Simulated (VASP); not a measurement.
# Ge3P5 (Pm-3m) in VASP: a series of runs, part 2 of 2

VASP 6.6.1. The steps go on from the part before.

## Step 3: Single point, PBE

This run uses another cell than the first one, of 16.80 Å³/atom.

The input, INCAR:

```
SYSTEM = Ge3P5
PREC = Accurate
ENCUT = 520
EDIFF = 1E-6
ISMEAR = 0
SIGMA = 0.2
LREAL = .False.
LASPH = .True.
NELM = 100
ALGO = Normal
ISIF = 2
LWAVE = .False.
LCHARG = .False.
GGA = PE
NBANDS = 44
```

The input, KPOINTS:

```
Automatic mesh
0
Gamma
  4 4 4
  0 0 0
```

The input, POSCAR:

```
Ge3P5
1.0
    5.1222815586      0.0000000000      0.0000000000
    0.0000000000      5.1222815586      0.0000000000
    0.0000000000      0.0000000000      5.1222815586
Ge P
3 5
Direct
    0.0000000000      0.5000000000      0.5000000000
    0.5000000000      0.0000000000      0.5000000000
    0.5000000000      0.5000000000      0.0000000000
    0.5000000000      0.5000000000      0.5000000000
    0.5000000000      0.0000000000      0.0000000000
    0.0000000000      0.0000000000      0.0000000000
    0.0000000000      0.5000000000      0.0000000000
    0.0000000000      1.0000000000      0.5000000000
```

Potentials or basis: VASP PAW PBE potentials, release 64 (Ge_d, P).

Command:

```sh
$ cat potpaw_PBE.64/Ge_d/POTCAR potpaw_PBE.64/P/POTCAR > POTCAR
$ mpirun -np 1 vasp_std > vasp.out
```

OUTCAR:

```text
SYSTEM = Ge3P5
   PREC = Accurate
   ENCUT = 520
   EDIFF = 1E-6
   ISMEAR = 0
   LREAL = .False.
   LASPH = .True.
   NELM = 100
   ISIF = 2
   GGA = PE

 ion  position               nearest neighbor table
   1  0.000  0.500  0.500-   4 2.56   7 2.56   8 2.56   7 2.56   8 2.56   4 2.56
   2  0.500  0.000  0.500-   4 2.56   5 2.56   8 2.56   5 2.56   4 2.56   8 2.56
   3  0.500  0.500  0.000-   4 2.56   5 2.56   7 2.56   4 2.56   5 2.56   7 2.56
   4  0.500  0.500  0.500-   1 2.56   2 2.56   3 2.56   3 2.56   2 2.56   1 2.56
   5  0.500  0.000  0.000-   2 2.56   3 2.56   6 2.56   2 2.56   3 2.56   6 2.56
   6  0.000  0.000  0.000-   5 2.56   7 2.56   8 2.56   8 2.56   7 2.56   5 2.56
   7  0.000  0.500  0.000-   1 2.56   3 2.56   6 2.56   1 2.56   6 2.56   3 2.56
   8  0.000  0.000  0.500-   1 2.56   2 2.56   6 2.56   6 2.56   1 2.56   2 2.56

  LATTYP: Found a simple cubic cell.
 ALAT       =     5.1222815586

  Lattice vectors:

 A1 = (   5.1222815586,   0.0000000000,   0.0000000000)
 A2 = (   0.0000000000,   5.1222815586,   0.0000000000)
 A3 = (   0.0000000000,   0.0000000000,   5.1222815586)

Analysis of symmetry for initial positions (statically):
=====================================================================
 Subroutine PRICEL returns:
 Original cell was already a primitive cell.

 Routine SETGRP: Setting up the symmetry group for a
 simple cubic supercell.

 Subroutine GETGRP returns: Found 48 space group operations
 (whereof 48 operations were pure point group operations)
 out of a pool of 48 trial point group operations.

The static configuration has the point symmetry O_h .

Analysis of symmetry for dynamics (positions and initial velocities):
=====================================================================
 Subroutine PRICEL returns:
 Original cell was already a primitive cell.

 Routine SETGRP: Setting up the symmetry group for a
 simple cubic supercell.

 Subroutine GETGRP returns: Found 48 space group operations
 (whereof 48 operations were pure point group operations)
 out of a pool of 48 trial point group operations.

The dynamic configuration has the point symmetry O_h .

 Subroutine INISYM returns: Found 48 space group operations
 (whereof 48 operations are pure point group operations),
 and found     1 'primitive' translations

----------------------------------------------------------------------------------------

                                     Primitive cell

  volume of cell :     134.3972

  direct lattice vectors                    reciprocal lattice vectors
     5.122281559  0.000000000  0.000000000     0.195225504  0.000000000  0.000000000
     0.000000000  5.122281559  0.000000000     0.000000000  0.195225504  0.000000000
     0.000000000  0.000000000  5.122281559     0.000000000  0.000000000  0.195225504

  length of vectors
     5.122281559  5.122281559  5.122281559     0.195225504  0.195225504  0.195225504

  position of ions in fractional coordinates (direct lattice)
     0.000000000  0.500000000  0.500000000
     0.500000000  0.000000000  0.500000000
     0.500000000  0.500000000  0.000000000
     0.500000000  0.500000000  0.500000000
     0.500000000  0.000000000  0.000000000
[... 37 lines left out ...]
 ===========================================

 Found     10 irreducible k-points:

 Following reciprocal coordinates:
            Coordinates               Weight
  0.000000  0.000000  0.000000      1.000000
  0.250000  0.000000  0.000000      6.000000
  0.500000  0.000000  0.000000      3.000000
  0.250000  0.250000  0.000000     12.000000
  0.500000  0.250000  0.000000     12.000000
  0.500000  0.500000  0.000000      3.000000
  0.250000  0.250000  0.250000      8.000000
  0.500000  0.250000  0.250000     12.000000
  0.500000  0.500000  0.250000      6.000000
  0.500000  0.500000  0.500000      1.000000
   k-points           NKPTS =     10   k-points in BZ     NKDIM =     10   number of bands    NBANDS=     44
   number of dos      NEDOS =    301   number of ions     NIONS =      8
   total plane-waves  NPLWV =  64000
   dimension x,y,z NGX =    40 NGY =   40 NGZ =   40
   dimension x,y,z NGXF=    80 NGYF=   80 NGZF=   80
   ions per type =               3   5
   NGX,Y,Z   is equivalent  to a cutoff of  12.98, 12.98, 12.98 a.u.
   NGXF,Y,Z  is equivalent  to a cutoff of  25.96, 25.96, 25.96 a.u.
 SYSTEM =  Ge3P5
   PREC   = accura    normal or accurate (medium, high low for compatibility)
   ISTART =      0    job   : 0-new  1-cont  2-samecut
   ICHARG =      2    charge: 1-file 2-atom 10-const
   ISPIN  =      1    spin polarized calculation?
   LNONCOLLINEAR =      F non collinear calculations
   LSORBIT =      F    spin-orbit coupling
   LASPH  =      T    aspherical Exc in radial PAW
   ENCUT  =  520.0 eV  38.22 Ry    6.18 a.u.   9.52  9.52  9.52*2*pi/ulx,y,z
   NELM   =    100;   NELMIN=  2; NELMDL= -5     # of ELM steps
   EDIFF  = 0.1E-05   stopping-criterion for ELM
   LREAL  =      F    real-space projection
[... 7 lines left out ...]
   TEBEG  =    0.0;   TEEND  =   0.0 temperature during run
   PSTRESS=    0.0 pullay stress
   NELECT =      67.0000    total number of electrons
   NUPDOWN=      -1.0000    fix difference up-down
   EMIN   =  10.00;   EMAX   =-10.00  energy-range for DOS
   EFERMI =   0.00;   METHOD = LEGACY
   ISMEAR =     0;   SIGMA  =   0.20  broadening in eV -4-tet -1-fermi 0-gaus
   EFERMI_NEDOS =   21; number of points for ismear=-14 and -15
   IALGO  =     38    algorithm
   IMIX   =      4    mixing-type and parameters
     AMIX     =   0.40;   BMIX     =  1.00
     AMIX_MAG =   1.60;   BMIX_MAG =  1.00
  volume/ion in A,a.u.               =      16.80       113.37
  Fermi-wavevector in a.u.,A,eV,Ry     =   1.298085  2.453024 22.926137  1.685024
  Thomas-Fermi vector in A             =   2.429436
   LORBIT       =      0    0 simple, 1 ext, 2 COOP (PROOUT), +10 PAW based schemes
   GGA     = PE    functional components
   LHFCALC =     F    Hartree Fock is set to
   AEXX    =    0.0000 exact exchange contribution
   IVDW    =     0    specifies the selected vdW correction
   LEPSILON=     F    determine dielectric tensor
   LRPA    =     F    only Hartree local field effects (RPA)
 non-spin polarized calculation
 Gauss-broadening in eV      SIGMA  =   0.20
  energy-cutoff  :      520.00
  volume of cell :      134.40
 maximum number of plane-waves:      3695
 NGX is ok and might be reduce to    40

 number of electron      66.9999982 magnetization

 Free energy of the ion-electron system (eV)
  ---------------------------------------------------
  ext. energy  EPLUGINS =         0.00000000
  ---------------------------------------------------
  free energy    TOTEN  =       -39.74627984 eV

  energy without entropy =      -39.71273326  energy(sigma->0) =      -39.72950655

 E-fermi :   7.6686     XC(G=0): -11.0641

 val. band max:        7.6186338763   @ k =   0.5000   0.5000   0.2500
 cond. band min:       7.9157159458   @ k =   0.5000   0.5000   0.0000
 fundamental gap:      0.2970820695
 Fermi energy:         7.6685807391

 k-point     1 :       0.0000    0.0000    0.0000
  band No.  band energies     occupation
      1     -17.1330      2.00000
      2     -17.1052      2.00000
      3     -17.1052      2.00000
      4     -17.0975      2.00000
      5     -17.0975      2.00000
      6     -17.0939      2.00000
[... 459 lines left out ...]
     43       9.5787      0.00000
     44       9.6734      0.00000

------------------------ aborting loop because EDIFF is reached ----------------------------------------

  FORCE on cell =-STRESS in cart. coord.  units (eV):
  Direction    XX          YY          ZZ          XY          YZ          ZX
  --------------------------------------------------------------------------------------
  -------------------------------------------------------------------------------------
  Total       -0.6602476     -0.6602476     -0.6602476      0.0000000      0.0000000     -0.0000000
  in kB       -7.8709490     -7.8709490     -7.8709490      0.0000000      0.0000000     -0.0000000
  external PRESSURE =      -7.8709490 kB  Pullay stress =       0.0000000 kB

 VOLUME and BASIS-vectors are now :
 -----------------------------------------------------------------------------
  energy-cutoff  :      520.00
  volume of cell :      134.40
      direct lattice vectors                 reciprocal lattice vectors
     5.122281559  0.000000000  0.000000000     0.195225504  0.000000000  0.000000000
     0.000000000  5.122281559  0.000000000     0.000000000  0.195225504  0.000000000
     0.000000000  0.000000000  5.122281559     0.000000000  0.000000000  0.195225504

 POSITION                                       TOTAL-FORCE (eV/Angst)
 -----------------------------------------------------------------------------------
      0.00000      2.56114      2.56114         0.000000      0.000000      0.000000
      2.56114      0.00000      2.56114         0.000000      0.000000      0.000000
      2.56114      2.56114      0.00000         0.000000      0.000000      0.000000
      2.56114      2.56114      2.56114         0.000000      0.000000      0.000000
      2.56114      0.00000      0.00000         0.000000      0.000000      0.000000
      0.00000      0.00000      0.00000         0.000000      0.000000      0.000000
      0.00000      2.56114      0.00000         0.000000      0.000000      0.000000
      0.00000      0.00000      2.56114         0.000000      0.000000      0.000000
 -----------------------------------------------------------------------------------
    total drift:                               -0.000000      0.000000     -0.000000

  FREE ENERGIE OF THE ION-ELECTRON SYSTEM (eV)
  ---------------------------------------------------
  free  energy   TOTEN  =       -39.7462798438 eV

  energy  without entropy=      -39.7127332583  energy(sigma->0) =      -39.72950655
```

Wall time 28 s (1 thread of Intel Xeon 6975P-C (Granite Rapids), shared host); peak memory 0.24 GiB.

Results:

* Free energy: -39.7463 eV
* Pressure: -0.8 GPa
* Band gap on the k mesh: zero (an odd number of electrons rules out a gap without spin polarisation)

Caveat: an odd number of electrons without spin polarisation forces a metal; a magnetic or distorted state may lie lower.

The gap in the log of VASP goes by the Fermi energy; the results here count the filled bands.